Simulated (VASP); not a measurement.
Here is a VASP 6.6.1 calculation.

Contents of INCAR:

```
PREC     = Accurate       # precision mode
ENCUT    = 600            # plane-wave cutoff, eV
EDIFF    = 1E-6           # SCF threshold, eV
ISMEAR   = 0              # smearing method
SIGMA    = 0.1            # smearing width, eV
LREAL    = F              # projectors in reciprocal space
LASPH    = T              # aspherical terms in the spheres
NELM     = 100            # most SCF steps
ALGO     = Normal         # electronic algorithm
ISIF     = 3              # what is computed and relaxed
LWAVE    = F              # write WAVECAR
LCHARG   = F              # write CHGCAR
GGA      = PE             # functional
IBRION   = 2              # ionic algorithm
NSW      = 90             # ionic steps
EDIFFG   = -0.04          # ionic threshold
```

The input KPOINTS:

```
Automatic mesh
0
Gamma
  6 6 6
```

POSCAR

```
Si4P
1.0
   -2.0687383500      2.0687383500      5.3399075700
    2.0687383500     -2.0687383500      5.3399075700
    2.0687383500      2.0687383500     -5.3399075700
Si P
4 1
Direct
    0.7500000000      0.2500000000      0.5000000000
    0.2500000000      0.7500000000      0.5000000000
    0.6142181200      0.6142181200      0.0000000000
    0.3857818800      0.3857818800      0.0000000000
    0.0000000000      0.0000000000      0.0000000000
```

Potentials or basis: VASP PAW PBE potentials, release 64 (Si, P).

Run with:

```sh
$ cat potpaw_PBE.64/Si/POTCAR potpaw_PBE.64/P/POTCAR > POTCAR
$ mpirun -np 1 vasp_std > vasp.out
```

(1) Predict the band gap on the k mesh.

(2) Predict the space group after relaxing (to 0.1 Å).

Answers

(1) zero (an odd number of electrons rules out a gap without spin polarisation).

(2) I4/mmm (No. 139).

Caveat: an odd number of electrons without spin polarisation forces a metal; a magnetic or distorted state may lie lower.

The PBE cell relaxation behind this (5 atoms in its input) took 21 min on one MPI rank of virtual AMD Turin. The host was shared with other jobs.
